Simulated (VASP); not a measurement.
# Mo (Cmme) in VASP: further runs

The runs below take Mo through single point, with LDA.

All numbers are computed with VASP 6.6.1; they aren't measurements. Logs are shortened: lines on timing, memory, paths and dates and some standing lists are left out, and cuts for length are marked.

### 1 The cell of the first run

It takes space group Cmme (No. 67, orthorhombic). The conventional cell has a = 3.111 Å, b = 4.400 Å, c = 9.200 Å, α = 90.00°, β = 90.00°, γ = 90.00°. Within 3.6 Å of Mo (site symmetry mm2) lie 14 Mo at 2.69 to 3.41 Å. Mo (site symmetry mm2) has 14 Mo at 2.69 to 3.11 Å within 3.6 Å.

### 2 Single point, LDA

INCAR reads:

```
ALGO = Normal
EDIFF = 1E-6
ENCUT = 500
GGA_COMPAT = F
ISIF = 2
ISMEAR = 0
LASPH = T
LCHARG = F
LREAL = F
LWAVE = F
NBANDS = 36
NELM = 120
PREC = Accurate
SIGMA = 0.15
```

KPOINTS reads:

```
k-points
0
Gamma
  17 17 5
```

POSCAR reads:

```
Mo
1.0
   -1.5556839022      1.5556839022     -1.5556839022
   -1.5556839022     -1.5556839022      1.5556839022
    0.0000000000      6.5055783213      6.5055783213
Mo
4
Direct
    0.0000000000      0.0000000000      0.8369576675
    0.5000000000      0.5000000000      0.1195653811
    0.0000000000      0.0000000000      0.3586961432
    0.5000000000      0.5000000000      0.5978269054
```

Potentials or basis: VASP PAW LDA potentials, release 64 (Mo_sv).

Command:

```console
> cat potpaw_LDA.64/Mo_sv/POTCAR > POTCAR
> mpirun -np 1 vasp_std > vasp.out
```

OUTCAR:

```text
EDIFF = 1E-6
   ENCUT = 500
   ISIF = 2
   ISMEAR = 0
   LASPH = T
   LREAL = F
   NELM = 120
   PREC = Accurate

 ion  position               nearest neighbor table
   1  0.000  0.000  0.837-   4 2.69   4 2.69   2 3.03   2 3.03   4 3.11   4 3.11   2 3.41   2 3.41

   2  0.500  0.500  0.120-   3 2.69   3 2.69   1 3.03   1 3.03   3 3.11   3 3.11   1 3.41   1 3.41

   3  0.000  0.000  0.359-   2 2.69   2 2.69   4 2.69   4 2.69   2 3.11   2 3.11   4 3.11   4 3.11

   4  0.500  0.500  0.598-   1 2.69   1 2.69   3 2.69   3 2.69   1 3.11   1 3.11   3 3.11   3 3.11

  LATTYP: Found a base centered orthorhombic cell.
 ALAT       =     3.1113678044
 B/A-ratio  =     1.4142135624
 C/A-ratio  =     2.9569879460

  Lattice vectors:

 A1 = (  -1.5556839022,   1.5556839022,  -1.5556839022)
 A2 = (  -1.5556839022,  -1.5556839022,   1.5556839022)
 A3 = (   0.0000000000,   6.5055783213,   6.5055783213)

Analysis of symmetry for initial positions (statically):
=====================================================================
 Subroutine PRICEL returns:
 Original cell was already a primitive cell.

 Routine SETGRP: Setting up the symmetry group for a
 base centered orthorhombic supercell.

 Subroutine GETGRP returns: Found  8 space group operations
 (whereof  4 operations were pure point group operations)
 out of a pool of  8 trial point group operations.

The static configuration has the point symmetry C_2v.
 The point group associated with its full space group is D_2h.

Analysis of symmetry for dynamics (positions and initial velocities):
=====================================================================
 Subroutine PRICEL returns:
 Original cell was already a primitive cell.

 Routine SETGRP: Setting up the symmetry group for a
 base centered orthorhombic supercell.

 Subroutine GETGRP returns: Found  8 space group operations
 (whereof  4 operations were pure point group operations)
 out of a pool of  8 trial point group operations.

The dynamic configuration has the point symmetry C_2v.
 The point group associated with its full space group is D_2h.

 Subroutine INISYM returns: Found  8 space group operations
 (whereof  4 operations are pure point group operations),
 and found     1 'primitive' translations

----------------------------------------------------------------------------------------

                                     Primitive cell

  volume of cell :      62.9780

  direct lattice vectors                    reciprocal lattice vectors
    -1.555683902  1.555683902 -1.555683902    -0.321402053  0.160701027 -0.160701027
    -1.555683902 -1.555683902  1.555683902    -0.321402053 -0.160701027  0.160701027
     0.000000000  6.505578321  6.505578321     0.000000000  0.076857118  0.076857118

  length of vectors
     2.694523559  2.694523559  9.200277093     0.393635516  0.393635516  0.108692378

  position of ions in fractional coordinates (direct lattice)
     0.000000000  0.000000000  0.836957668
     0.500000000  0.500000000  0.119565381
     0.000000000  0.000000000  0.358696143
     0.500000000  0.500000000  0.597826905

  ion indices of the primitive-cell ions
   primitive index   ion index
                 1           1
                 2           2
                 3           3
                 4           4

----------------------------------------------------------------------------------------

 KPOINTS: k-points

Automatic generation of k-mesh.
 Grid dimensions read from file:
 generate k-points for:   17   17    5

 Generating k-lattice:

  Cartesian coordinates                     Fractional coordinates (reciprocal lattice)
    -0.018906003  0.009453002 -0.009453002     0.058823529  0.000000000  0.000000000
    -0.018906003 -0.009453002  0.009453002     0.000000000  0.058823529  0.000000000
     0.000000000  0.015371424  0.015371424     0.000000000  0.000000000  0.200000000

  Length of vectors
     0.023155030  0.023155030  0.021738476

  Shift w.r.t. Gamma in fractional coordinates (k-lattice)
     0.000000000  0.000000000  0.000000000

 Subroutine IBZKPT returns following result:
 ===========================================

 Found    243 irreducible k-points:

 Following reciprocal coordinates:
            Coordinates               Weight
  0.000000  0.000000  0.000000      1.000000
  0.058824  0.000000  0.000000      4.000000
  0.117647  0.000000  0.000000      4.000000
  0.176471  0.000000  0.000000      4.000000
  0.235294  0.000000  0.000000      4.000000
  0.294118  0.000000  0.000000      4.000000
[... 16 lines left out ...]
 -0.176471  0.058824  0.000000      4.000000
 -0.117647  0.058824  0.000000      4.000000
 [... further k-points ...]
   k-points           NKPTS =    243   k-points in BZ     NKDIM =    243   number of bands    NBANDS=     36
   number of dos      NEDOS =    301   number of ions     NIONS =      4
   total plane-waves  NPLWV =  28000
   dimension x,y,z NGX =    20 NGY =   20 NGZ =   70
   dimension x,y,z NGXF=    40 NGYF=   40 NGZF=  140
   ions per type =               4
   NGX,Y,Z   is equivalent  to a cutoff of  12.34, 12.34, 12.65 a.u.
   NGXF,Y,Z  is equivalent  to a cutoff of  24.68, 24.68, 25.30 a.u.
 SYSTEM =  unknown system
   PREC   = accura    normal or accurate (medium, high low for compatibility)
   ISTART =      0    job   : 0-new  1-cont  2-samecut
   ICHARG =      2    charge: 1-file 2-atom 10-const
   ISPIN  =      1    spin polarized calculation?
   LNONCOLLINEAR =      F non collinear calculations
   LSORBIT =      F    spin-orbit coupling
   LASPH  =      T    aspherical Exc in radial PAW
   ENCUT  =  500.0 eV  36.75 Ry    6.06 a.u.   4.91  4.91 16.77*2*pi/ulx,y,z
   NELM   =    120;   NELMIN=  2; NELMDL= -5     # of ELM steps
   EDIFF  = 0.1E-05   stopping-criterion for ELM
   LREAL  =      F    real-space projection
   EDIFFG = 0.1E-04   stopping-criterion for IOM
   NSW    =      0    number of steps for IOM
   IBRION =     -1    ionic relax: 0-MD 1-quasi-New 2-CG
   NFREE  =      0    steps in history (QN), initial steepest desc. (CG)
   ISIF   =      2    stress and relaxation
   ISYM   =      2    0-nonsym 1-usesym 2-fastsym
   POTIM  = 0.5000    time-step for ionic-motion
   TEBEG  =    0.0;   TEEND  =   0.0 temperature during run
   PSTRESS=    0.0 pullay stress
   NELECT =      56.0000    total number of electrons
   NUPDOWN=      -1.0000    fix difference up-down
   EMIN   =  10.00;   EMAX   =-10.00  energy-range for DOS
   EFERMI =   0.00;   METHOD = LEGACY
   ISMEAR =     0;   SIGMA  =   0.15  broadening in eV -4-tet -1-fermi 0-gaus
   EFERMI_NEDOS =   21; number of points for ismear=-14 and -15
   IALGO  =     38    algorithm
   IMIX   =      4    mixing-type and parameters
     AMIX     =   0.40;   BMIX     =  1.00
     AMIX_MAG =   1.60;   BMIX_MAG =  1.00
  volume/ion in A,a.u.               =      15.74       106.25
  Fermi-wavevector in a.u.,A,eV,Ry     =   1.574253  2.974908 33.718961  2.478274
  Thomas-Fermi vector in A             =   2.675415
   LORBIT       =      0    0 simple, 1 ext, 2 COOP (PROOUT), +10 PAW based schemes
   GGA     = CA    functional components
   LHFCALC =     F    Hartree Fock is set to
   AEXX    =    0.0000 exact exchange contribution
   IVDW    =     0    specifies the selected vdW correction
   LEPSILON=     F    determine dielectric tensor
   LRPA    =     F    only Hartree local field effects (RPA)
 non-spin polarized calculation
 Gauss-broadening in eV      SIGMA  =   0.15
  energy-cutoff  :      500.00
  volume of cell :       62.98
 maximum number of plane-waves:      1626
   NGX =  9   NGY =  9   NGZ = 33

 number of electron      56.0000000 magnetization

 Free energy of the ion-electron system (eV)
  ---------------------------------------------------
  ext. energy  EPLUGINS =         0.00000000
  ---------------------------------------------------
  free energy    TOTEN  =       -48.14784101 eV

  energy without entropy =      -48.11959185  energy(sigma->0) =      -48.13371643

 E-fermi :  12.3833     XC(G=0): -13.5443

 val. band max:       12.3786040284   @ k =   0.0000   0.0000   0.4000
 cond. band min:      12.3879709289   @ k =  -0.3529   0.2941   0.2000
 fundamental gap:      0.0093669005
 Fermi energy:        12.3832946151

 k-point     1 :       0.0000    0.0000    0.0000
  band No.  band energies     occupation
      1     -48.6002      2.00000
      2     -48.5082      2.00000
      3     -48.4378      2.00000
      4     -48.3328      2.00000
      5     -23.4452      2.00000
      6     -22.9079      2.00000
[... 28 lines left out ...]
     35      14.0670      0.00000
     36      14.0878      0.00000

 k-point     2 :       0.0588    0.0000    0.0000
  band No.  band energies     occupation
      1     -48.5928      2.00000
      2     -48.5023      2.00000
      3     -48.4331      2.00000
      4     -48.3297      2.00000
      5     -23.4304      2.00000
      6     -22.9120      2.00000
[... 28 lines left out ...]
     35      14.0135      0.00000
     36      14.2191      0.00000

 k-point     3 :       0.1176    0.0000    0.0000
  band No.  band energies     occupation
      1     -48.5714      2.00000
      2     -48.4856      2.00000
      3     -48.4197      2.00000
      4     -48.3212      2.00000
      5     -23.3875      2.00000
      6     -22.9285      2.00000
[... 28 lines left out ...]
     35      13.9997      0.00000
     36      14.4870      0.00000
[... 742 lines left out ...]
 k-point    23 :      -0.1765    0.0588    0.0000
  band No.  band energies     occupation
      1     -48.5439      2.00000
      2     -48.4611      2.00000
      3     -48.3970      2.00000
      4     -48.3014      2.00000
      5     -23.3462      2.00000
      6     -22.9261      2.00000
[... 28 lines left out ...]
     35      13.8669      0.00000
     36      14.3631      0.00000

 k-point    24 :      -0.1176    0.0588    0.0000
  band No.  band energies     occupation
      1     -48.5732      2.00000
      2     -48.4847      2.00000
      3     -48.4167      2.00000
      4     -48.3153      2.00000
      5     -23.4010      2.00000
      6     -22.9009      2.00000
[... 28 lines left out ...]
     35      13.9941      0.00000
     36      14.1324      0.00000

 [... further k-points ...]

------------------------ aborting loop because EDIFF is reached ----------------------------------------

  FORCE on cell =-STRESS in cart. coord.  units (eV):
  Direction    XX          YY          ZZ          XY          YZ          ZX
  --------------------------------------------------------------------------------------
  -------------------------------------------------------------------------------------
  Total       -1.7861650     -3.5395308     -3.5395308      0.0000000     -1.2201010      0.0000000
  in kB      -45.4405450    -90.0466709    -90.0466709      0.0000000    -31.0397171      0.0000000
  external PRESSURE =     -75.1779623 kB  Pullay stress =       0.0000000 kB

 VOLUME and BASIS-vectors are now :
 -----------------------------------------------------------------------------
  energy-cutoff  :      500.00
  volume of cell :       62.98
      direct lattice vectors                 reciprocal lattice vectors
    -1.555683902  1.555683902 -1.555683902    -0.321402053  0.160701027 -0.160701027
    -1.555683902 -1.555683902  1.555683902    -0.321402053 -0.160701027  0.160701027
     0.000000000  6.505578321  6.505578321     0.000000000  0.076857118  0.076857118

 POSITION                                       TOTAL-FORCE (eV/Angst)
 -----------------------------------------------------------------------------------
      0.00000      5.44489      5.44489        -0.000000      1.050757      1.050757
     -1.55568      0.77784      0.77784         0.000000     -1.050757     -1.050757
      0.00000      2.33353      2.33353         0.000000     -0.086155     -0.086155
     -1.55568      3.88921      3.88921        -0.000000      0.086155      0.086155
 -----------------------------------------------------------------------------------
    total drift:                                0.000000      0.000005      0.000005

  FREE ENERGIE OF THE ION-ELECTRON SYSTEM (eV)
  ---------------------------------------------------
  free  energy   TOTEN  =       -48.1478410057 eV

  energy  without entropy=      -48.1195918496  energy(sigma->0) =      -48.13371643
```

Wall time 7 min (1 thread of Oxide Virtual Turin-like, shared host); peak memory 0.39 GiB.

Results:

```
Free energy            : -48.1478 eV
Pressure               : -7.5 GPa
Largest force          : 1.486 eV/Å
Band gap on the k mesh : zero (bands 28 and 29 overlap by 2.51 eV)
```

Forces on the atoms (eV/Å):
```
Mo   0.000  1.051  1.051
Mo   0.000 -1.051 -1.051
Mo   0.000 -0.086 -0.086
Mo   0.000  0.086  0.086
```

Caveat: the cell stands under tension; forces of over 1 eV/Å act on the atoms, so gaps and moduli don't describe the material at rest.

### 3 Single point, LDA

This run uses another cell than the first one, of 16.77 Å³/atom.

INCAR reads:

```
SYSTEM = Mo
PREC     = Accurate       ! precision mode
ENCUT    = 500            ! plane-wave cutoff, eV
EDIFF    = 1E-6           ! SCF threshold, eV
ISMEAR   = 0              ! smearing method
SIGMA    = 0.15           ! smearing width, eV
LREAL    = .False.        ! projectors in reciprocal space
LASPH    = .True.         ! aspherical terms in the spheres
NELM     = 120            ! most SCF steps
ALGO     = Normal         ! electronic algorithm
ISIF     = 2              ! what is computed and relaxed
LWAVE    = .False.        ! write WAVECAR
LCHARG   = .False.        ! write CHGCAR
GGA      = CA             ! functional
NBANDS   = 36             ! bands
GGA_COMPAT= .False.
```

KPOINTS reads:

```
Automatic mesh
0
Gamma
  17 17 5
  0 0 0
```

POSCAR reads:

```
Mo
1.0
   -1.5556839022      1.5556839022     -1.5556839022
   -1.5556839022     -1.5556839022      1.5556839022
    0.0000000000      6.9298423900      6.9298423900
Mo
4
Direct
    0.0000000000      0.0000000000      0.7857168102
    0.5000000000      0.5000000000      0.1122452586
    0.0000000000      0.0000000000      0.3367357758
    0.5000000000      0.5000000000      0.5612262930
```

Potentials or basis: VASP PAW LDA potentials, release 64 (Mo_sv).

Command:

```console
> cat potpaw_LDA.64/Mo_sv/POTCAR > POTCAR
> mpirun -np 1 vasp_std > vasp.out
```

Wall time 8.7 min (1 thread of Oxide Virtual Turin-like, shared host); peak memory 0.41 GiB.

Results (log left out):

* Free energy: -47.1395 eV
* Pressure: -10.8 GPa
* Largest force: 1.178 eV/Å
* Band gap on the k mesh: zero (bands 28 and 29 overlap by 2.49 eV)

Forces in eV/Å, atoms in the order of the input:
```
Mo   0.000  0.833  0.833
Mo   0.000 -0.833 -0.833
Mo   0.000 -0.222 -0.222
Mo   0.000  0.222  0.222
```

Stress tensor (GPa, compression positive):
```
 -8.15   0.00   0.00
  0.00 -12.08  -3.15
  0.00  -3.15 -12.08
```

Levels at points of the mesh, in eV from the Fermi level:
```
           k point  band 25  band 26  band 27  band 28  band 29  band 30  band 31  band 32
(0.00, 0.00, 0.00)    -1.67    -1.48    -1.34    -1.00     0.56     0.96     1.13     1.37
```

Caveat: the cell stands under tension; forces of over 1 eV/Å act on the atoms, so gaps and moduli don't describe the material at rest.
